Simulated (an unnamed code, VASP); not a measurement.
Two plane-wave programs on Al3Ni5

```
Al Ni
1.0
     3.25508   -3.65419    0.00000
     3.25508    3.65419    0.00000
     0.00000    0.00000    3.68289
Al Ni
3 5
Direct
  0.50000 0.50000 0.00000
  0.78026 0.21974 0.50000
  0.21974 0.78026 0.50000
  0.00000 0.00000 0.00000
  0.00000 0.50000 0.00000
  0.50000 0.00000 0.00000
  0.27677 0.27677 0.50000
  0.72323 0.72323 0.50000
```

Alike in both runs: functional LDA; k mesh 8 × 8 × 10; occupations gaussian, width 0.1 eV; no spin polarisation.

The unnamed code relaxed the structure, and its values are those at the end. VASP's run is a single point on that final structure, the one shown.

|  | VASP | unnamed code |
| --- | --- | --- |
| version | VASP 6.6.1 | unnamed code |
| potentials or method | VASP PAW LDA potentials, release 64 (Al, Ni) | scalar-relativistic, plane waves, PAW |
| plane-wave cutoff (eV) | 520 | 420 |
| valence electrons in the cell | 59 | 99 |

```csv
,VASP,unnamed code,unnamed code less VASP
gap on the k mesh at the Fermi level (eV),none,none,-
pressure (GPa),0.3,0.0,-0.34
rms of the force components (eV/Å),0.003,0.001,-0.0026
```

LDA's correlation is that of Perdew and Zunger in VASP and of Perdew and Wang (1992) in the unnamed code. A gap of «none» marks a metal or a gap that the smearing closes. VASP's potentials hold 59 valence electrons a cell and the unnamed code's 99, so a difference there can come from the potentials and not from the codes.

Run times:

- unnamed code: 18 s of wall time on 4 threads of an AMD EPYC 9R45 (Zen 5), started by `dft run input.yaml --threads 4 --pin off --max-ram 12288MiB --backend cpu --events-out ev --progress --plain --runs-dir out`.

Each run was timed once on a host shared with other jobs, which can slow it. The unnamed code's time covers its whole relaxation, of 5 steps. The unnamed code was a development build. These times show the scale of the cost.
